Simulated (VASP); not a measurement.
# Al4C in VASP: further runs

Al4C is run at these levels: r2SCAN; tasks: single point.

Program: VASP 6.6.1. These are calculated values, not measurements. Logs are shortened: lines on timing, memory, paths and dates and some standing lists are left out, and cuts for length are marked.

### 1 The cell of the first run

The cell holds a slab with vacuum, 5 atoms: a = 2.812 Å, b = 2.812 Å, c = 26.300 Å, α = 90.00°, β = 90.00°, γ = 120.00°.

### 2 Single point, r2SCAN

POSCAR reads:

```
Al4C
1.0
    2.8124550000      0.0000000000      0.0000000000
   -1.4062275000      2.4356574770      0.0000000000
    0.0000000000      0.0000000000     26.3002750000
Al C
4 1
Direct
    0.6666670000      0.3333330000      0.4252208389
    0.3333330000      0.6666670000      0.3326961410
    0.6666670000      0.3333330000      0.6102702348
    0.3333330000      0.6666670000      0.5177455369
    0.6666670000      0.3333330000      0.6673038590
```

INCAR.step1 reads:

```
SYSTEM = Al4C
PREC = Accurate
ENCUT = 580
ISMEAR = -1
SIGMA = 0.15
LREAL = .False.
LASPH = .True.
NELM = 120
LDIPOL = .True.
IDIPOL = 3
DIPOL = 0.5 0.5 0.511
NBANDS = 16
GGA = PE
ALGO = Normal
EDIFF = 1E-5
LWAVE = .True.
LCHARG = .False.
GGA_COMPAT = .False.
NELMDL = -8
```

INCAR.step2 reads:

```
SYSTEM = Al4C
PREC = Accurate
ENCUT = 580
EDIFF = 1E-6
ISMEAR = -1
SIGMA = 0.15
LREAL = .False.
LASPH = .True.
NELM = 120
ALGO = Normal
ISIF = 2
LWAVE = .False.
LCHARG = .False.
LDIPOL = .True.
IDIPOL = 3
DIPOL = 0.5 0.5 0.511
METAGGA = R2SCAN
LMIXTAU = .True.
NBANDS = 16
ISTART = 1
GGA_COMPAT = .False.
```

KPOINTS reads:

```
regular mesh
0
Gamma
  7 7 1
  0 0 0
```

Potentials or basis: VASP PAW PBE potentials, release 64 (Al, C).

Launch:

```
$ cat potpaw_PBE.64/Al/POTCAR potpaw_PBE.64/C/POTCAR > POTCAR
$ cp INCAR.step1 INCAR
$ mpirun -np 1 vasp_std > vasp.out
$ cp INCAR.step2 INCAR
$ mpirun -np 1 vasp_std > vasp.out
```

OUTCAR:

```text
SYSTEM = Al4C
   PREC = Accurate
   ENCUT = 580
   EDIFF = 1E-6
   ISMEAR = -1
   LREAL = .False.
   LASPH = .True.
   NELM = 120
   ISIF = 2
   METAGGA = R2SCAN
   ISTART = 1

 ion  position               nearest neighbor table
   1  0.667  0.333  0.425-   2 2.93   2 2.93   4 2.93   4 2.93   2 2.93   4 2.93
   2  0.333  0.667  0.333-   1 2.93   1 2.93   1 2.93
   3  0.667  0.333  0.610-   5 1.50   4 2.93   4 2.93   4 2.93
   4  0.333  0.667  0.518-   3 2.93   3 2.93   1 2.93   1 2.93   3 2.93   1 2.93
   5  0.667  0.333  0.667-   3 1.50

  LATTYP: Found a hexagonal cell.
 ALAT       =     2.8124550000
 C/A-ratio  =     9.3513585106

  Lattice vectors:

 A1 = (   2.8124550000,   0.0000000000,   0.0000000000)
 A2 = (  -1.4062275000,   2.4356574770,   0.0000000000)
 A3 = (   0.0000000000,   0.0000000000,  26.3002750000)

Analysis of symmetry for initial positions (statically):
=====================================================================
 Subroutine PRICEL returns:
 Original cell was already a primitive cell.

 Routine SETGRP: Setting up the symmetry group for a
 hexagonal supercell.

 Subroutine GETGRP returns: Found  6 space group operations
 (whereof  6 operations were pure point group operations)
 out of a pool of 24 trial point group operations.

The static configuration has the point symmetry C_3v.

Analysis of symmetry for dynamics (positions and initial velocities):
=====================================================================
 Subroutine PRICEL returns:
 Original cell was already a primitive cell.

 Routine SETGRP: Setting up the symmetry group for a
 hexagonal supercell.

 Subroutine GETGRP returns: Found  6 space group operations
 (whereof  6 operations were pure point group operations)
 out of a pool of 24 trial point group operations.

The dynamic configuration has the point symmetry C_3v.

 Subroutine INISYM returns: Found  6 space group operations
 (whereof  6 operations are pure point group operations),
 and found     1 'primitive' translations

----------------------------------------------------------------------------------------

                                     Primitive cell

  volume of cell :     180.1615

  direct lattice vectors                    reciprocal lattice vectors
     2.812455000  0.000000000  0.000000000     0.355561245  0.205283380  0.000000000
    -1.406227500  2.435657477  0.000000000     0.000000000  0.410566760  0.000000000
     0.000000000  0.000000000 26.300275000     0.000000000  0.000000000  0.038022416

  length of vectors
     2.812455000  2.812455000 26.300275000     0.410566760  0.410566760  0.038022416

  position of ions in fractional coordinates (direct lattice)
     0.666667000  0.333333000  0.425220839
     0.333333000  0.666667000  0.332696141
     0.666667000  0.333333000  0.610270235
     0.333333000  0.666667000  0.517745537
     0.666667000  0.333333000  0.667303859

  ion indices of the primitive-cell ions
   primitive index   ion index
                 1           1
                 2           2
                 3           3
                 4           4
                 5           5

----------------------------------------------------------------------------------------

 KPOINTS: regular mesh

Automatic generation of k-mesh.
 Grid dimensions read from file:
 generate k-points for:    7    7    1

 Generating k-lattice:

  Cartesian coordinates                     Fractional coordinates (reciprocal lattice)
     0.050794464  0.029326197  0.000000000     0.142857143  0.000000000  0.000000000
     0.000000000  0.058652394  0.000000000     0.000000000  0.142857143  0.000000000
     0.000000000  0.000000000  0.038022416     0.000000000  0.000000000  1.000000000

  Length of vectors
     0.058652394  0.058652394  0.038022416

  Shift w.r.t. Gamma in fractional coordinates (k-lattice)
     0.000000000  0.000000000  0.000000000

 Subroutine IBZKPT returns following result:
 ===========================================

 Found      8 irreducible k-points:

 Following reciprocal coordinates:
            Coordinates               Weight
  0.000000  0.000000  0.000000      1.000000
  0.142857 -0.000000  0.000000      6.000000
  0.285714  0.000000  0.000000      6.000000
  0.428571 -0.000000  0.000000      6.000000
  0.142857  0.142857  0.000000      6.000000
  0.285714  0.142857  0.000000     12.000000
  0.428571  0.142857  0.000000      6.000000
  0.285714  0.285714  0.000000      6.000000
   k-points           NKPTS =      8   k-points in BZ     NKDIM =      8   number of bands    NBANDS=     16
   number of dos      NEDOS =    301   number of ions     NIONS =      5
   total plane-waves  NPLWV = 120960
   dimension x,y,z NGX =    24 NGY =   24 NGZ =  210
   dimension x,y,z NGXF=    48 NGYF=   48 NGZF=  420
   ions per type =               4   1
   NGX,Y,Z   is equivalent  to a cutoff of  14.19, 14.19, 13.27 a.u.
   NGXF,Y,Z  is equivalent  to a cutoff of  28.37, 28.37, 26.55 a.u.
 SYSTEM =  Al4C
   PREC   = accura    normal or accurate (medium, high low for compatibility)
   ISTART =      1    job   : 0-new  1-cont  2-samecut
   ICHARG =      0    charge: 1-file 2-atom 10-const
   ISPIN  =      1    spin polarized calculation?
   LNONCOLLINEAR =      F non collinear calculations
   LSORBIT =      F    spin-orbit coupling
   LASPH  =      T    aspherical Exc in radial PAW
   ENCUT  =  580.0 eV  42.63 Ry    6.53 a.u.   5.52  5.52 51.65*2*pi/ulx,y,z
   NELM   =    120;   NELMIN=  2; NELMDL=  0     # of ELM steps
   EDIFF  = 0.1E-05   stopping-criterion for ELM
   LREAL  =      F    real-space projection
   EDIFFG = 0.1E-04   stopping-criterion for IOM
   NSW    =      0    number of steps for IOM
   IBRION =     -1    ionic relax: 0-MD 1-quasi-New 2-CG
   NFREE  =      0    steps in history (QN), initial steepest desc. (CG)
   ISIF   =      2    stress and relaxation
   ISYM   =      2    0-nonsym 1-usesym 2-fastsym
   POTIM  = 0.5000    time-step for ionic-motion
   TEBEG  =    0.0;   TEEND  =   0.0 temperature during run
   PSTRESS=    0.0 pullay stress
   NELECT =      16.0000    total number of electrons
   NUPDOWN=      -1.0000    fix difference up-down
   EMIN   =  10.00;   EMAX   =-10.00  energy-range for DOS
   EFERMI =   0.00;   METHOD = LEGACY
   ISMEAR =    -1;   SIGMA  =   0.15  broadening in eV -4-tet -1-fermi 0-gaus
   EFERMI_NEDOS =   21; number of points for ismear=-14 and -15
   IALGO  =     38    algorithm
   IMIX   =      4    mixing-type and parameters
     AMIX     =   0.40;   BMIX     =  1.00
     AMIX_MAG =   1.60;   BMIX_MAG =  1.00
  volume/ion in A,a.u.               =      36.03       243.16
  Fermi-wavevector in a.u.,A,eV,Ry     =   0.730400  1.380256  7.258494  0.533484
  Thomas-Fermi vector in A             =   1.822360
   LORBIT       =      0    0 simple, 1 ext, 2 COOP (PROOUT), +10 PAW based schemes
   METAGGA = R2SCAN    functional components
   LHFCALC =     F    Hartree Fock is set to
   AEXX    =    0.0000 exact exchange contribution
   IVDW    =     0    specifies the selected vdW correction
   LEPSILON=     F    determine dielectric tensor
   LRPA    =     F    only Hartree local field effects (RPA)
 non-spin polarized calculation
  energy-cutoff  :      580.00
  volume of cell :      180.16
 maximum number of plane-waves:      5815
 NGX is ok and might be reduce to    24
   NGX = 11   NGY = 11   NGZ =103

 number of electron      16.0000000 magnetization

 dipolmoment           0.000000      0.000000      0.143656 electrons x Angstroem

 Free energy of the ion-electron system (eV)
  ---------------------------------------------------
  ext. energy  EPLUGINS =         0.00000000
  ---------------------------------------------------
  free energy    TOTEN  =       -27.84759664 eV

  energy without entropy =      -27.61082695  energy(sigma->0) =      -27.72921179

 E-fermi :  -0.4820     XC(G=0):  -5.0981

 val. band max:       -0.6390260212   @ k =   0.4286   0.1429   0.0000
 cond. band min:      -0.4813155827   @ k =   0.4286   0.1429   0.0000
 fundamental gap:      0.1577104384
 Fermi energy:        -0.4819936344

 k-point     1 :       0.0000    0.0000    0.0000
  band No.  band energies     occupation
      1     -13.7897      2.00000
      2     -11.7101      2.00000
      3     -10.4869      2.00000
      4      -8.5494      2.00000
      5      -6.1153      2.00000
      6      -3.5593      2.00000
[... 8 lines left out ...]
     15       7.5252      0.00000
     16       8.7410      0.00000

 k-point     2 :       0.1429   -0.0000    0.0000
  band No.  band energies     occupation
      1     -13.3854      2.00000
      2     -11.1761      2.00000
      3      -9.9644      2.00000
      4      -8.0386      2.00000
      5      -5.6191      2.00000
      6      -3.1033      2.00000
[... 8 lines left out ...]
     15       7.7597      0.00000
     16       7.9117      0.00000

 k-point     3 :       0.2857    0.0000    0.0000
  band No.  band energies     occupation
      1     -12.2641      2.00000
      2      -9.5870      2.00000
      3      -8.4149      2.00000
      4      -6.5409      2.00000
      5      -4.2322      2.00000
      6      -2.1754      1.99997
[... 8 lines left out ...]
     15       6.2107      0.00000
     16       6.4466      0.00000

 k-point     4 :       0.4286   -0.0000    0.0000
  band No.  band energies     occupation
      1     -10.9121      2.00000
      2      -6.9997      2.00000
      3      -6.0155      2.00000
      4      -4.9839      2.00000
      5      -3.9058      2.00000
      6      -3.0567      2.00000
[... 8 lines left out ...]
     15       5.0468      0.00000
     16       6.7650      0.00000

 k-point     5 :       0.1429    0.1429    0.0000
  band No.  band energies     occupation
      1     -12.6191      2.00000
      2     -10.1144      2.00000
      3      -8.9277      2.00000
      4      -7.0314      2.00000
      5      -4.6608      2.00000
      6      -2.2359      1.99998
[... 8 lines left out ...]
     15       5.4349      0.00000
     16       5.9876      0.00000

 k-point     6 :       0.2857    0.1429    0.0000
  band No.  band energies     occupation
      1     -11.3258      2.00000
      2      -8.0195      2.00000
      3      -6.9058      2.00000
      4      -5.1743      2.00000
      5      -3.6027      2.00000
      6      -2.3410      1.99999
[... 8 lines left out ...]
     15       4.5611      0.00000
     16       4.9375      0.00000

 k-point     7 :       0.4286    0.1429    0.0000
  band No.  band energies     occupation
      1     -10.4756      2.00000
      2      -5.4262      2.00000
      3      -4.9357      2.00000
      4      -4.8087      2.00000
      5      -4.0402      2.00000
      6      -3.1392      2.00000
[... 8 lines left out ...]
     15       3.7371      0.00000
     16       4.4127      0.00000

 k-point     8 :       0.2857    0.2857    0.0000
  band No.  band energies     occupation
      1     -10.3439      2.00000
      2      -5.4904      2.00000
      3      -4.7135      2.00000
      4      -3.8264      2.00000
      5      -2.7455      2.00000
      6      -2.5254      2.00000
[... 8 lines left out ...]
     15       2.9081      0.00000
     16       3.9675      0.00000

------------------------ aborting loop because EDIFF is reached ----------------------------------------

 vacuum level on the upper side and lower side of the slab       (xc-potential included)         1.847        -1.889

  FORCE on cell =-STRESS in cart. coord.  units (eV):
  Direction    XX          YY          ZZ          XY          YZ          ZX
  --------------------------------------------------------------------------------------
  -------------------------------------------------------------------------------------
  Total       -2.0207315     -2.0207315     24.7385822      0.0000000      0.0000000      0.0000000
  in kB      -17.9703737    -17.9703737    220.0003145      0.0000000      0.0000000      0.0000000
  external PRESSURE =      61.3531890 kB  Pullay stress =       0.0000000 kB

 VOLUME and BASIS-vectors are now :
 -----------------------------------------------------------------------------
  energy-cutoff  :      580.00
  volume of cell :      180.16
      direct lattice vectors                 reciprocal lattice vectors
     2.812455000  0.000000000  0.000000000     0.355561245  0.205283380  0.000000000
    -1.406227500  2.435657477  0.000000000     0.000000000  0.410566760  0.000000000
     0.000000000  0.000000000 26.300275000     0.000000000  0.000000000  0.038022416

 POSITION                                       TOTAL-FORCE (eV/Angst)
 -----------------------------------------------------------------------------------
      1.40623      0.81189     11.18342         0.000000     -0.000000      0.203334
     -0.00000      1.62377      8.75000         0.000000     -0.000000      0.310454
      1.40623      0.81189     16.05027         0.000000     -0.000000    -18.565780
     -0.00000      1.62377     13.61685         0.000000     -0.000000     -0.232579
      1.40623      0.81189     17.55028        -0.000000      0.000000     18.284570
 -----------------------------------------------------------------------------------
    total drift:                               -0.000545      0.000314     -0.001479

  FREE ENERGIE OF THE ION-ELECTRON SYSTEM (eV)
  ---------------------------------------------------
  free  energy   TOTEN  =       -27.8475966373 eV

  energy  without entropy=      -27.6108269496  energy(sigma->0) =      -27.72921179

 vacuum level on the upper side and lower side of the slab         7.325         3.519
```

Run time: 3.8 min. Hardware: 1 thread of Intel Xeon 8481C, shared host; peak memory 0.38 GiB.

Results:

```yaml
Free_energy: -27.8476 eV
Largest_force: 18.566 eV/Å
Band_gap_on_the_k_mesh: zero (bands 8 and 9 overlap by 1.91 eV)
```

Forces in eV/Å, atoms in the order of the input:
```
Al    0.000   0.000   0.203
Al    0.000   0.000   0.310
Al    0.000   0.000 -18.566
Al    0.000   0.000  -0.233
C     0.000   0.000  18.285
```

Levels at points of the mesh, in eV from the Fermi level:
| k point | band 4 | band 5 | band 6 | band 7 | band 8 | band 9 | band 10 | band 11 |
| --- | --- | --- | --- | --- | --- | --- | --- | --- |
| (0.00, 0.00, 0.00) | -8.07 | -5.63 | -3.08 | -1.08 | 1.44 | 2.80 | 2.80 | 3.79 |

Caveat: the k points lie up to 0.37 Å⁻¹ apart, too coarse for converged energies and pressures of a metal; the PAW data sets were made with another functional, which shifts forces and pressure a little.

### 3 Single point, r2SCAN

POSCAR reads:

```
Al4C
1.0
    2.8124550000      0.0000000000      0.0000000000
   -1.4062275000      2.4356574770      0.0000000000
    0.0000000000      0.0000000000     26.3002750000
Al C
4 1
Direct
    0.6666670000      0.3333330000      0.4195174765
    0.3333330000      0.6666670000      0.3269927786
    0.6666670000      0.3333330000      0.6045668724
    0.3333330000      0.6666670000      0.5120421745
    0.6666670000      0.3333330000      0.6730072214
```

INCAR.step1 reads:

```
SYSTEM = Al4C
PREC = Accurate
ENCUT = 580
ISMEAR = -1
SIGMA = 0.15
LREAL = .FALSE.
LASPH = .TRUE.
NELM = 120
LDIPOL = .TRUE.
IDIPOL = 3
DIPOL = 0.5 0.5 0.507
NBANDS = 16
GGA = PE
ALGO = Normal
EDIFF = 1E-5
LWAVE = .TRUE.
LCHARG = .FALSE.
GGA_COMPAT = .FALSE.
NELMDL = -8
```

INCAR.step2 reads:

```
SYSTEM = Al4C
PREC = Accurate
ENCUT = 580
EDIFF = 1E-6
ISMEAR = -1
SIGMA = 0.15
LREAL = .FALSE.
LASPH = .TRUE.
NELM = 120
ALGO = Normal
ISIF = 2
LWAVE = .FALSE.
LCHARG = .FALSE.
LDIPOL = .TRUE.
IDIPOL = 3
DIPOL = 0.5 0.5 0.507
METAGGA = R2SCAN
LMIXTAU = .TRUE.
NBANDS = 16
ISTART = 1
GGA_COMPAT = .FALSE.
```

KPOINTS reads:

```
regular mesh
0
G
  7 7 1
  0 0 0
```

Potentials or basis: VASP PAW PBE potentials, release 64 (Al, C).

Launch:

```
$ cat potpaw_PBE.64/Al/POTCAR potpaw_PBE.64/C/POTCAR > POTCAR
$ cp INCAR.step1 INCAR
$ mpirun -np 1 vasp_std > vasp.out
$ cp INCAR.step2 INCAR
$ mpirun -np 1 vasp_std > vasp.out
```

Run time: 8.9 min. Hardware: 1 thread of Intel Xeon 8481C, shared host; peak memory 0.38 GiB.

The run converged. Its results:

* Free energy: -30.7221 eV
* Largest force: 3.758 eV/Å
* Band gap on the k mesh: zero (bands 8 and 9 overlap by 1.90 eV)

Forces on the atoms (eV/Å):
```
Al   0.000  0.000  0.216
Al   0.000  0.000  0.274
Al   0.000  0.000 -3.758
Al   0.000  0.000 -0.196
C    0.000  0.000  3.465
```

Levels at points of the mesh, in eV from the Fermi level:
```tsv
k point	band 3	band 4	band 5	band 6	band 7	band 8	band 9	band 10	band 11	band 12
(0.00, 0.00, 0.00)	-10.05	-8.20	-5.90	-3.45	-1.30	1.26	3.51	3.51	3.71	4.84
```

Caveat: the k points lie up to 0.37 Å⁻¹ apart, too coarse for converged energies and pressures of a metal; the PAW data sets were made with another functional, which shifts forces and pressure a little.

The gap in the log of VASP goes by the Fermi energy; the results here count the filled bands.